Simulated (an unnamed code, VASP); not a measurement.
## Two plane-wave programs on Ti3RuO8

```
Ti Ru O
1.0
     3.27280   -3.31146    0.00000
     3.27280    3.31146    0.00000
     0.00000    0.00000    5.93950
Ti Ru O
3 1 8
Direct
  0.50000 0.50000 0.74779
  0.50000 0.50000 0.25221
  0.00000 0.00000 0.50000
  0.00000 0.00000 0.00000
  0.30352 0.30352 0.00000
  0.30530 0.30530 0.50000
  0.19842 0.80158 0.74601
  0.19842 0.80158 0.25399
  0.80158 0.19842 0.74601
  0.80158 0.19842 0.25399
  0.69648 0.69648 0.00000
  0.69469 0.69469 0.50000
```

Alike in both runs: task single point; functional PBE; k mesh 4 × 4 × 4; occupations gaussian, width 0.1 eV; collinear spin.

```csv
,VASP,unnamed code
version,VASP 6.6.1,unnamed code
potentials or method,"VASP PAW PBE potentials, release 64 (Ti_sv, Ru_pv, O)","scalar-relativistic, plane waves, PAW"
plane-wave cutoff (eV),520,420
valence electrons in the cell,98,100
```

The unnamed code gave:

```
gap on the k mesh at the Fermi level (eV)                     : none
pressure (GPa)                                                : 0.0
traceless stress, the component that is largest in VASP (GPa) : 0.00
rms of the force components (eV/Å)                            : 0.002
net moment per atom (μB)                                      : 0.17
size of the moment on the site where the two differ most (μB) : 1.05
```

**Question.** Estimate VASP's values.

**Answer.** gap on the k mesh at the Fermi level (eV): none; pressure (GPa): 0.6; traceless stress, the component that is largest in VASP (GPa): 0.15; rms of the force components (eV/Å): 0.012; net moment per atom (μB): 0.17; size of the moment on the site where the two differ most (μB): 1.37.

Site moments also hang on the region over which each program counts them. Atom by atom the forces differ by 0.011 eV/Å (rms over components). A gap of «none» marks a metal or a gap that the smearing closes. The functional is the same, so the differences come from potentials, cutoffs and numerics. VASP's potentials hold 98 valence electrons a cell and the unnamed code's 100, so a difference there can come from the potentials and not from the codes.

Cost of the runs:

- unnamed code: 9 s of wall time on 4 threads of an Intel Xeon Platinum 8375C (Ice Lake), started by `dft run input.yaml --threads 4 --pin off --max-ram 8192MiB --backend cpu --events-out ev --progress --plain --runs-dir out`.

Each run was timed once on a host shared with other jobs, which can slow it. A run may also have computed things that aren't shown. The unnamed code was a development build.
